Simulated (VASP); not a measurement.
# Ru12C (a cell with a defect) in VASP: a series of runs

Ru12C (a cell with a defect) is run at these levels: LDA; tasks: single point.

Program: VASP 6.6.1. These are calculated values, not measurements. Logs are shortened: lines on timing, memory, paths and dates and some standing lists are left out, and cuts for length are marked.

### 1 The cell of the first run

The cell holds a defect, 13 atoms: a = 5.400 Å, b = 8.100 Å, c = 4.277 Å, α = 90.00°, β = 90.00°, γ = 120.00°.

### 2 Single point, LDA

Input file INCAR:

```
PREC     = Accurate       # precision mode
ENCUT    = 520            # plane-wave cutoff, eV
EDIFF    = 1E-7           # SCF threshold, eV
ISMEAR   = 0              # smearing method
SIGMA    = 0.1            # smearing width, eV
LREAL    = False          # projectors in reciprocal space
LASPH    = True           # aspherical terms in the spheres
NELM     = 60             # most SCF steps
ALGO     = Normal         # electronic algorithm
ISIF     = 2              # what is computed and relaxed
LWAVE    = False          # write WAVECAR
LCHARG   = False          # write CHGCAR
NBANDS   = 98             # bands
```

Input file KPOINTS:

```
Automatic mesh
0
Gamma
  4 3 4
```

Input file POSCAR:

```
Ru12C
1.0
    5.4000000000      0.0000000000      0.0000000000
   -4.0500000000      7.0148060000      0.0000000000
    0.0000000000      0.0000000000      4.2768000000
Ru C
12 1
Direct
    0.0031456888      0.0033463506      0.0366505331
    0.2002392938      0.2649575769      0.4716135896
   -0.0052599191      0.3359564042     -0.0030375514
    0.1443069453      0.5487885196      0.5034899925
   -0.0011170625      0.6632323118      0.0015446128
    0.1811125780      0.8731478818      0.4879292929
    0.5020388978     -0.0022686301      0.0008422185
    0.6634574539      0.2159867286      0.4967232510
    0.5130144138      0.3371799591     -0.0038157033
    0.6775194445      0.5562701235      0.5019077348
    0.4899773668      0.6580579705     -0.0022802095
    0.6271698368      0.8663983010      0.4860023850
    0.0088452248      0.0159486948      0.5924256453
```

Potentials or basis: VASP PAW LDA potentials, release 64 (Ru_pv, C).

Run with:

```console
cat potpaw_LDA.64/Ru_pv/POTCAR potpaw_LDA.64/C/POTCAR > POTCAR
mpirun -np 1 vasp_std > vasp.out
```

OUTCAR:

```text
PREC = Accurate
   ENCUT = 520
   EDIFF = 1E-7
   ISMEAR = 0
   LREAL = False
   LASPH = True
   NELM = 60
   ISIF = 2

 ion  position               nearest neighbor table
   1  0.003  0.003  0.037-  13 1.90  13 2.38   6 2.60  12 2.61   2 2.61   7 2.69   7 2.72   3 2.72
                             9 2.73   5 2.75  11 2.79   6 2.93  12 2.94   2 3.03
   2  0.200  0.265  0.472-  13 1.82   4 2.47  10 2.48   3 2.51   9 2.52   1 2.61   9 2.69   3 2.69
                             8 2.72   8 2.72   1 3.03   6 3.12  12 3.16
   3  0.995  0.336  0.997-   2 2.51   4 2.59   9 2.61   4 2.63   5 2.64   8 2.64  11 2.64   8 2.64
                             2 2.69   7 2.70   1 2.72   9 2.79
   4  0.144  0.549  0.503-   2 2.47   6 2.53  10 2.55   3 2.59  12 2.59   5 2.60   5 2.61   3 2.63
                             8 2.65  11 2.66  11 2.70  10 2.85
   5  0.999  0.663  0.002-   6 2.55   4 2.60   4 2.61  10 2.61  10 2.61   9 2.63   3 2.64   6 2.65
                            11 2.67   7 2.71  11 2.73   1 2.75
   6  0.181  0.873  0.488-  13 1.87  12 2.44   4 2.53   5 2.55   7 2.57   1 2.60  10 2.65   5 2.65
                             7 2.66   8 2.70   1 2.93  12 2.96   2 3.12
   7  0.502  0.998  0.001-  12 2.57   6 2.57   8 2.62   8 2.64   6 2.66  12 2.67   1 2.69   3 2.70
                             5 2.71  11 2.72   9 2.72   1 2.72
   8  0.663  0.216  0.497-   7 2.62   3 2.64   3 2.64   9 2.64   7 2.64   9 2.65   4 2.65   6 2.70
                            10 2.72   2 2.72   2 2.72  12 2.74
   9  0.513  0.337  0.996-   2 2.52   3 2.61  10 2.61   5 2.63   8 2.64   8 2.65  10 2.65  11 2.66
                             2 2.69   7 2.72   1 2.73   3 2.79
  10  0.678  0.556  0.502-   2 2.48   4 2.55   5 2.61   9 2.61   5 2.61   6 2.65  11 2.65   9 2.65
                            12 2.66  11 2.68   8 2.72   4 2.85
  11  0.490  0.658  0.998-  12 2.55  12 2.63   3 2.64  10 2.65   4 2.66   9 2.66   5 2.67  10 2.68
                             4 2.70   7 2.72   5 2.73   1 2.79
  12  0.627  0.866  0.486-  13 1.85   6 2.44  11 2.55   7 2.57   4 2.59   1 2.61  11 2.63  10 2.66
                             7 2.67   8 2.74   1 2.94   6 2.96   2 3.16
  13  0.009  0.016  0.592-   2 1.82  12 1.85   6 1.87   1 1.90   1 2.38

  LATTYP: Found a simple monoclinic cell.
 ALAT       =     5.4000000000
 B/A-ratio  =     0.7920000000
 C/A-ratio  =     1.3228756972
 COS(beta)  =    -0.1889822305

  Lattice vectors:

 A1 = (   5.4000000000,   0.0000000000,   0.0000000000)
 A2 = (   0.0000000000,   0.0000000000,   4.2768000000)
 A3 = (  -1.3500000000,  -7.0148060000,   0.0000000000)

Analysis of symmetry for initial positions (statically):
=====================================================================
 Subroutine PRICEL returns:
 Original cell was already a primitive cell.

 Routine SETGRP: Setting up the symmetry group for a
 simple monoclinic supercell.

 Subroutine GETGRP returns: Found  1 space group operations
 (whereof  1 operations were pure point group operations)
 out of a pool of  4 trial point group operations.

The static configuration has the point symmetry C_1 .

Analysis of symmetry for dynamics (positions and initial velocities):
=====================================================================
 Subroutine PRICEL returns:
 Original cell was already a primitive cell.

 Routine SETGRP: Setting up the symmetry group for a
 simple monoclinic supercell.

 Subroutine GETGRP returns: Found  1 space group operations
 (whereof  1 operations were pure point group operations)
 out of a pool of  4 trial point group operations.

The dynamic configuration has the point symmetry C_1 .

 Subroutine INISYM returns: Found  1 space group operations
 (whereof  1 operations are pure point group operations),
 and found     1 'primitive' translations

----------------------------------------------------------------------------------------

                                     Primitive cell

  volume of cell :     162.0050

  direct lattice vectors                    reciprocal lattice vectors
     5.400000000  0.000000000  0.000000000     0.185185185  0.106916713  0.000000000
    -4.050000000  7.014806000  0.000000000     0.000000000  0.142555617  0.000000000
     0.000000000  0.000000000  4.276800000     0.000000000  0.000000000  0.233819678

  length of vectors
     5.400000000  8.100000199  4.276800000     0.213833431  0.142555617  0.233819678

  position of ions in fractional coordinates (direct lattice)
     0.003145689  0.003346351  0.036650533
     0.200239294  0.264957577  0.471613590
     0.994740081  0.335956404  0.996962449
     0.144306945  0.548788520  0.503489993
     0.998882937  0.663232312  0.001544613
     0.181112578  0.873147882  0.487929293
     0.502038898  0.997731370  0.000842218
     0.663457454  0.215986729  0.496723251
     0.513014414  0.337179959  0.996184297
     0.677519444  0.556270123  0.501907735
     0.489977367  0.658057971  0.997719790
     0.627169837  0.866398301  0.486002385
     0.008845225  0.015948695  0.592425645

  ion indices of the primitive-cell ions
   primitive index   ion index
                 1           1
                 2           2
                 3           3
                 4           4
                 5           5
                 6           6
                 7           7
                 8           8
                 9           9
                10          10
                11          11
                12          12
                13          13

----------------------------------------------------------------------------------------

 KPOINTS: Automatic mesh

Automatic generation of k-mesh.
 Grid dimensions read from file:
 generate k-points for:    4    3    4

 Generating k-lattice:

  Cartesian coordinates                     Fractional coordinates (reciprocal lattice)
     0.046296296  0.026729178  0.000000000     0.250000000 -0.000000000  0.000000000
     0.000000000  0.047518539  0.000000000     0.000000000  0.333333333  0.000000000
     0.000000000  0.000000000  0.058454920     0.000000000  0.000000000  0.250000000

  Length of vectors
     0.053458358  0.047518539  0.058454920

  Shift w.r.t. Gamma in fractional coordinates (k-lattice)
     0.000000000  0.000000000  0.000000000

 Subroutine IBZKPT returns following result:
 ===========================================

 Found     26 irreducible k-points:

 Following reciprocal coordinates:
            Coordinates               Weight
  0.000000  0.000000  0.000000      1.000000
  0.250000  0.000000  0.000000      2.000000
  0.500000  0.000000  0.000000      1.000000
  0.000000  0.333333  0.000000      2.000000
  0.250000  0.333333  0.000000      2.000000
  0.500000  0.333333  0.000000      2.000000
[... 16 lines left out ...]
  0.000000  0.333333  0.500000      2.000000
  0.250000  0.333333  0.500000      2.000000
 [... further k-points ...]
   k-points           NKPTS =     26   k-points in BZ     NKDIM =     26   number of bands    NBANDS=     98
   number of dos      NEDOS =    301   number of ions     NIONS =     13
   total plane-waves  NPLWV =  76800
   dimension x,y,z NGX =    40 NGY =   60 NGZ =   32
   dimension x,y,z NGXF=    80 NGYF=  120 NGZF=   64
   ions per type =              12   1
   NGX,Y,Z   is equivalent  to a cutoff of  12.31, 12.31, 12.44 a.u.
   NGXF,Y,Z  is equivalent  to a cutoff of  24.63, 24.63, 24.88 a.u.
 SYSTEM =  unknown system
   PREC   = accura    normal or accurate (medium, high low for compatibility)
   ISTART =      0    job   : 0-new  1-cont  2-samecut
   ICHARG =      2    charge: 1-file 2-atom 10-const
   ISPIN  =      1    spin polarized calculation?
   LNONCOLLINEAR =      F non collinear calculations
   LSORBIT =      F    spin-orbit coupling
   LASPH  =      T    aspherical Exc in radial PAW
   ENCUT  =  520.0 eV  38.22 Ry    6.18 a.u.  10.04 15.06  7.95*2*pi/ulx,y,z
   NELM   =     60;   NELMIN=  2; NELMDL= -5     # of ELM steps
   EDIFF  = 0.1E-06   stopping-criterion for ELM
   LREAL  =      F    real-space projection
   EDIFFG = 0.1E-05   stopping-criterion for IOM
   NSW    =      0    number of steps for IOM
   IBRION =     -1    ionic relax: 0-MD 1-quasi-New 2-CG
   NFREE  =      0    steps in history (QN), initial steepest desc. (CG)
   ISIF   =      2    stress and relaxation
   ISYM   =      2    0-nonsym 1-usesym 2-fastsym
   POTIM  = 0.5000    time-step for ionic-motion
   TEBEG  =    0.0;   TEEND  =   0.0 temperature during run
   PSTRESS=    0.0 pullay stress
   NELECT =     172.0000    total number of electrons
   NUPDOWN=      -1.0000    fix difference up-down
   EMIN   =  10.00;   EMAX   =-10.00  energy-range for DOS
   EFERMI =   0.00;   METHOD = LEGACY
   ISMEAR =     0;   SIGMA  =   0.10  broadening in eV -4-tet -1-fermi 0-gaus
   EFERMI_NEDOS =   21; number of points for ismear=-14 and -15
   IALGO  =     38    algorithm
   IMIX   =      4    mixing-type and parameters
     AMIX     =   0.40;   BMIX     =  1.00
     AMIX_MAG =   1.60;   BMIX_MAG =  1.00
  volume/ion in A,a.u.               =      12.46        84.10
  Fermi-wavevector in a.u.,A,eV,Ry     =   1.670096  3.156024 37.949666  2.789222
  Thomas-Fermi vector in A             =   2.755654
   LORBIT       =      0    0 simple, 1 ext, 2 COOP (PROOUT), +10 PAW based schemes
   GGA     = CA    functional components
   LHFCALC =     F    Hartree Fock is set to
   AEXX    =    0.0000 exact exchange contribution
   IVDW    =     0    specifies the selected vdW correction
   LEPSILON=     F    determine dielectric tensor
   LRPA    =     F    only Hartree local field effects (RPA)
 non-spin polarized calculation
 Gauss-broadening in eV      SIGMA  =   0.10
  energy-cutoff  :      520.00
  volume of cell :      162.00
 maximum number of plane-waves:      4388
   NGX = 21   NGY = 31   NGZ = 15

 number of electron     172.0000004 magnetization

 Free energy of the ion-electron system (eV)
  ---------------------------------------------------
  ext. energy  EPLUGINS =         0.00000000
  ---------------------------------------------------
  free energy    TOTEN  =      -135.36468453 eV

  energy without entropy =     -135.31086595  energy(sigma->0) =     -135.33777524

 E-fermi :  13.4907     XC(G=0): -14.5706

 val. band max:       13.4823722112   @ k =   0.0000   0.0000   0.5000
 cond. band min:      13.4969335241   @ k =   0.5000   0.3333   0.5000
 fundamental gap:      0.0145613129
 Fermi energy:        13.4906758360

 k-point     1 :       0.0000    0.0000    0.0000
  band No.  band energies     occupation
      1     -30.3585      2.00000
      2     -30.2700      2.00000
      3     -30.2313      2.00000
      4     -30.0023      2.00000
      5     -29.9525      2.00000
      6     -29.9244      2.00000
[... 90 lines left out ...]
     97      15.0901      0.00000
     98      15.1143      0.00000

 k-point     2 :       0.2500    0.0000    0.0000
  band No.  band energies     occupation
      1     -30.3106      2.00000
      2     -30.2265      2.00000
      3     -30.1775      2.00000
      4     -30.0190      2.00000
      5     -29.9429      2.00000
      6     -29.9152      2.00000
[... 2211 lines left out ...]
     97      14.9361      0.00000
     98      14.9761      0.00000

 k-point    24 :       0.2500    0.3333    0.5000
  band No.  band energies     occupation
      1     -30.4049      2.00000
      2     -30.2529      2.00000
      3     -30.1031      2.00000
      4     -30.0758      2.00000
      5     -30.0548      2.00000
      6     -30.0330      2.00000
[... 90 lines left out ...]
     97      14.8368      0.00000
     98      14.8848      0.00000

 [... further k-points ...]

------------------------ aborting loop because EDIFF is reached ----------------------------------------

  FORCE on cell =-STRESS in cart. coord.  units (eV):
  Direction    XX          YY          ZZ          XY          YZ          ZX
  --------------------------------------------------------------------------------------
  -------------------------------------------------------------------------------------
  Total       14.1978214     15.2264301      9.0843736      0.7953964     -1.4581685      0.1576579
  in kB      140.4119026    150.5845131     89.8415436      7.8662154    -14.4208189      1.5591859
  external PRESSURE =     126.9459864 kB  Pullay stress =       0.0000000 kB

 VOLUME and BASIS-vectors are now :
 -----------------------------------------------------------------------------
  energy-cutoff  :      520.00
  volume of cell :      162.00
      direct lattice vectors                 reciprocal lattice vectors
     5.400000000  0.000000000  0.000000000     0.185185185  0.106916713  0.000000000
    -4.050000000  7.014806000  0.000000000     0.000000000  0.142555617  0.000000000
     0.000000000  0.000000000  4.276800000     0.000000000  0.000000000  0.233819678

 POSITION                                       TOTAL-FORCE (eV/Angst)
 -----------------------------------------------------------------------------------
      0.00343      0.02347      0.15675        -0.002890      0.014030      0.386174
      0.00821      1.85863      2.01700        -0.004659     -0.088296     -0.305539
      4.01097      2.35667      4.26381         0.001405      0.003398     -0.118999
     -1.44334      3.84965      2.15333         0.111152      0.039603     -0.044228
      2.70788      4.65245      0.00661        -0.021906     -0.004389     -0.068738
     -2.55824      6.12496      2.08678        -0.034432      0.027709     -0.190391
     -1.32980      6.99889      0.00360        -0.013395      0.008226     -0.064556
      2.70792      1.51510      2.12439        -0.017896      0.027020     -0.110650
      1.40470      2.36525      4.26048        -0.007114     -0.030117     -0.124523
      1.40571      3.90213      2.14656        -0.037063     -0.044829     -0.071931
     -0.01926      4.61615      4.26705         0.031445      0.007522     -0.110859
     -0.12220      6.07762      2.07854        -0.019162      0.058916     -0.232442
     -0.01683      0.11188      2.53369         0.014515     -0.018794      1.056683
 -----------------------------------------------------------------------------------
    total drift:                                0.000693     -0.000525     -0.000389

  FREE ENERGIE OF THE ION-ELECTRON SYSTEM (eV)
  ---------------------------------------------------
  free  energy   TOTEN  =      -135.3646845279 eV

  energy  without entropy=     -135.3108659489  energy(sigma->0) =     -135.33777524
```

Wall time 14 min (1 thread of Intel Xeon 8481C, shared host); peak memory 0.4 GiB.

Results:

* Free energy: -135.3647 eV
* Pressure: 12.7 GPa
* Largest force: 1.057 eV/Å
* Band gap on the k mesh: zero (bands 86 and 87 overlap by 0.67 eV)

Forces on the atoms (eV/Å):
```
Ru  -0.003  0.014  0.386
Ru  -0.005 -0.088 -0.306
Ru   0.001  0.003 -0.119
Ru   0.111  0.040 -0.044
Ru  -0.022 -0.004 -0.069
Ru  -0.034  0.028 -0.190
Ru  -0.013  0.008 -0.065
Ru  -0.018  0.027 -0.111
Ru  -0.007 -0.030 -0.125
Ru  -0.037 -0.045 -0.072
Ru   0.031  0.008 -0.111
Ru  -0.019  0.059 -0.232
C    0.015 -0.019  1.057
```

Stress tensor (GPa, compression positive):
```
14.04  0.79  0.16
 0.79 15.06 -1.44
 0.16 -1.44  8.98
```

Caveat: the k points lie up to 0.37 Å⁻¹ apart, too coarse for converged energies and pressures of a metal.

### 3 Single point, LDA

Input file INCAR:

```
  PREC = Accurate
  ENCUT = 520
  EDIFF = 1E-6
  ISMEAR = 0
  SIGMA = 0.1
  LREAL = F
  LASPH = T
  NELM = 100
  ALGO = Normal
  ISIF = 2
  LWAVE = F
  LCHARG = F
  GGA = CA
  NBANDS = 98
```

Input file KPOINTS:

```
regular mesh
0
Gamma
  4 3 4
```

Input file POSCAR:

```
Ru12C
1.0
    5.4000000000      0.0000000000      0.0000000000
   -4.0500000000      7.0148060000      0.0000000000
    0.0000000000      0.0000000000      4.2768000000
Ru C
12 1
Direct
    0.0026877795      0.0034943233     -0.0386005892
    0.1998022388      0.2651306394      0.5265142162
   -0.0057096874      0.3361172069      0.0011288814
    0.1438602985      0.5489527437      0.4945646278
   -0.0015619356      0.6633966784     -0.0035005144
    0.1806693449      0.8733156697      0.5100972690
    0.5015969876     -0.0021042635     -0.0028039656
    0.6630150014      0.2161493846      0.5013540498
    0.5125706210      0.3373403341      0.0019042275
    0.6770763162      0.5564343476      0.4961412738
    0.4895276118      0.6582170626      0.0003142536
    0.6267355919      0.8665652336      0.5120103816
    0.0084252305      0.0161385789      0.4056179854
```

Potentials or basis: VASP PAW LDA potentials, release 64 (Ru_pv, C).

Run with:

```console
cat potpaw_LDA.64/Ru_pv/POTCAR potpaw_LDA.64/C/POTCAR > POTCAR
mpirun -np 1 vasp_std > vasp.out
```

Wall time 18 min (1 thread of Intel Xeon 8481C, shared host); peak memory 0.4 GiB.

The run converged. Its results:

```
Free energy            : -135.3648 eV
Pressure               : 12.7 GPa
Largest force          : 1.056 eV/Å
Band gap on the k mesh : zero (bands 86 and 87 overlap by 0.67 eV)
```

Forces in eV/Å, atoms in the order of the input:
```
Ru  -0.003  0.014 -0.386
Ru  -0.005 -0.088  0.304
Ru   0.002  0.003  0.119
Ru   0.111  0.040  0.044
Ru  -0.022 -0.004  0.069
Ru  -0.034  0.027  0.191
Ru  -0.014  0.008  0.065
Ru  -0.018  0.027  0.110
Ru  -0.007 -0.030  0.124
Ru  -0.037 -0.045  0.072
Ru   0.031  0.008  0.111
Ru  -0.020  0.058  0.233
C    0.015 -0.019 -1.056
```

Stress tensor (GPa, compression positive):
```
14.04  0.79 -0.16
 0.79 15.06  1.45
-0.16  1.45  8.98
```

Levels at points of the mesh, in eV from the Fermi level:
```
           k point  band 84  band 85  band 86  band 87  band 88  band 89
(0.00, 0.00, 0.00)    -0.23     0.13     0.14     0.37     0.48     0.53
(0.50, 0.00, 0.00)    -0.91    -0.82    -0.74    -0.28    -0.18    -0.01
(0.00, 0.00, 0.50)    -0.15    -0.06    -0.01     0.16     0.37     0.47
(0.50, 0.00, 0.50)    -0.99    -0.24    -0.08     0.08     0.17     0.26
```

Caveat: the k points lie up to 0.37 Å⁻¹ apart, too coarse for converged energies and pressures of a metal.
